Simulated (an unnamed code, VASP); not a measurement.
# One calculation of TePt, two programs

```
Te Pt
1.0
     1.98195    1.14428    6.61091
    -1.98195    1.14428    6.61091
     0.00000   -2.28856    6.61091
Te Pt
2 2
Cartesian
  0.0000 0.0000 11.8695
  0.0000 0.0000 7.9633
  0.0000 0.0000 17.2508
  0.0000 0.0000 2.5820
```

Alike in both runs: functional PBEsol; k mesh 12 × 12 × 12; occupations gaussian, width 0.1 eV; no spin polarisation.

The unnamed code relaxed the structure, and its values are those at the end. VASP's run is a single point on that final structure, the one shown.

```csv
,VASP,unnamed code
version,VASP 6.6.1,unnamed code
potentials or method,"VASP PAW PBE potentials, release 64 (Te, Pt)","scalar-relativistic, plane waves, PAW"
plane-wave cutoff (eV),520,420
valence electrons in the cell,32,68
```

```tsv
	VASP	unnamed code	unnamed code less VASP
gap on the k mesh at the Fermi level (eV)	none	none	-
pressure (GPa)	-0.1	0.0	+0.16
rms of the force components (eV/Å)	0.003	0.000	-0.0032
```

VASP's potentials were made for PBE, not for PBEsol. A gap of «none» marks a metal or a gap that the smearing closes. VASP's potentials hold 32 valence electrons a cell and the unnamed code's 68, so a difference there can come from the potentials and not from the codes.

Spin-orbit coupling is off throughout.

Time and hardware:

|  | unnamed code | VASP |
| --- | --- | --- |
| wall time | 7.8 min | not given |
| run on | 1 thread | 1 core |
| processor | Intel Xeon at 2.5 GHz (Skylake/Cascade Lake) | Intel Xeon 8259CL |
| launch command | `dft run input.yaml --threads 1 --pin off --max-ram 2560MiB --backend cpu --events-out ev --progress --plain --runs-dir out` | `mpirun -np 1 vasp_std > vasp.out` |

Each time is that of a single run on a host shared with other jobs, which can slow it. The unnamed code's time covers its whole relaxation, of 7 steps. The unnamed code was a development build. These times show the scale of the cost.
